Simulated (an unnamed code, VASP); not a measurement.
**Rh in VASP and in the unnamed code**

Contents of INCAR:

```
SYSTEM = Rh
PREC = Accurate ; ENCUT = 500
EDIFF = 1E-7 ; ISMEAR = 0
SIGMA = 0.1 ; LREAL = .FALSE.
LASPH = .TRUE. ; NELM = 120
ALGO = Normal ; ISIF = 3
LWAVE = .FALSE. ; LCHARG = .FALSE.
GGA = CA ; IBRION = 2
NSW = 100 ; EDIFFG = -0.002
GGA_COMPAT = .FALSE. ; NELMIN = 4
```

File KPOINTS:

```
Automatic mesh
0
G
  18 18 18
  0 0 0
```

The input POSCAR:

```
Rh
1.0
    0.0000000000      1.8900000000      1.8900000000
    1.8900000000      0.0000000000      1.8900000000
    1.8900000000      1.8900000000      0.0000000000
Rh
1
Direct
    0.0000000000      0.0000000000      0.0000000000
```

Input for the unnamed code:

```yaml
crystal:
  lattice:
    - [0.0, 1.89, 1.89]
    - [1.89, 0.0, 1.89]
    - [1.89, 1.89, 0.0]
  atoms:
    - { symbol: Rh, position: [0.0, 0.0, 0.0] }
basis:
  ecutwfc: 420
kpoints:
  mp_grid: { grid: [18, 18, 18] }
hamiltonian:
  xc: lda
  pseudopotentials: { kind: paw, paw: { folder: soft_1 } }
scf:
  occupations: { method: gaussian, width: 0.1 }
output:
  forces: true
  stress: true
  eigenvalues: true
  write_density: true
  write_potential: true
  elf: true
  volumetric_format: npy
relax:
  adjacent_minimum: "off"
  f_tol: 0.002
  max_steps: 80
  cell: { stress_tol: 0.02 }
```

Alike in both runs: task relaxation of cell and atoms; functional LDA; k mesh 18 × 18 × 18; occupations gaussian, width 0.1 eV; no spin polarisation.

|  | VASP | unnamed code |
| --- | --- | --- |
| version | VASP 6.6.1 | unnamed code |
| potentials or method | VASP PAW LDA potentials, release 64 (Rh_pv), cutoff 500 eV | scalar-relativistic, plane waves, PAW |
| valence electrons in the cell | 15 | 17 |

|  | VASP | unnamed code | unnamed code less VASP |
| --- | --- | --- | --- |
| gap on the k mesh at the Fermi level, each at its own relaxed structure (eV) | none | none | - |
| relaxed volume (Å³/atom) | 13.26 | 13.23 | -0.035 |
| relaxed cell length with the largest relative difference (Å) | 2.657 | 2.655 | -0.0023 |

LDA's correlation is that of Perdew and Zunger in VASP and of Perdew and Wang (1992) in the unnamed code. A gap of «none» marks a metal or a gap that the smearing closes. VASP's potentials hold 15 valence electrons a cell and the unnamed code's 17, so a difference there can come from the potentials and not from the codes.

Cost of the runs:

- unnamed code: 2.6 s of wall time on 4 threads of an Intel Xeon Platinum 8488C (Sapphire Rapids), started by `dft run input.yaml --threads 4 --pin off --max-ram 10240MiB --backend cpu --events-out ev --progress --plain --runs-dir out`.

Each run was timed once on a host shared with other jobs, which can slow it. The unnamed code's time covers its whole relaxation, of 5 steps. The unnamed code was a development build.
